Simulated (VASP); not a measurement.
# BN: single point with PBE+D3(BJ)

Crystal: BN.

```xyz
4
Lattice="2.4675 0.0000 0.0000 -1.2338 2.1369 0.0000 0.0000 0.0000 5.1682" Properties=species:S:1:pos:R:3 pbc="T T T"
B     0.0000    1.4246    1.2920
B     1.2338    0.7123    3.8761
N     0.0000    1.4246    3.8761
N     1.2338    0.7123    1.2920
```

* Program: VASP 6.6.1
* Task: single point
* Functional: PBE
* Dispersion: D3(BJ)
* Potentials or basis: VASP PAW PBE potentials, release 64 (B, N)
* Cutoff: 600 eV
* k mesh: 18 × 18 × 6
* Occupations: gaussian, width 0.02 eV
* Spin: no spin polarisation

| Property | Result |
| --- | --- |
| Pressure | 25.0 GPa |
| Band gap on the k mesh | 3.90 eV (least direct gap 4.44 eV) |
| Dispersion energy per atom | -0.193 eV |

Stress tensor (GPa, compression positive):
```
25.12  0.00  0.00
 0.00 25.12  0.00
 0.00  0.00 24.69
```

Levels at points of the mesh, in eV from the valence-band top:
```tsv
k point	band 6	band 7	band 8	band 9	band 10	band 11
(0.00, 0.00, 0.00)	-1.79	-1.47	-1.47	7.67	11.19	11.19
(0.50, 0.00, 0.00)	-4.32	-3.20	-0.45	4.21	7.33	9.42
(0.00, 0.00, 0.50)	-1.63	-1.63	-1.63	11.14	11.14	11.52
(0.50, 0.00, 0.50)	-4.57	-1.34	-1.34	4.49	4.49	10.12
```

Wall time 74 s on 1 thread of Intel Xeon 8481C, on a shared host, peak memory 0.2 GiB.

Caveat: the cell stands under pressure. A k mesh can miss the band edges.
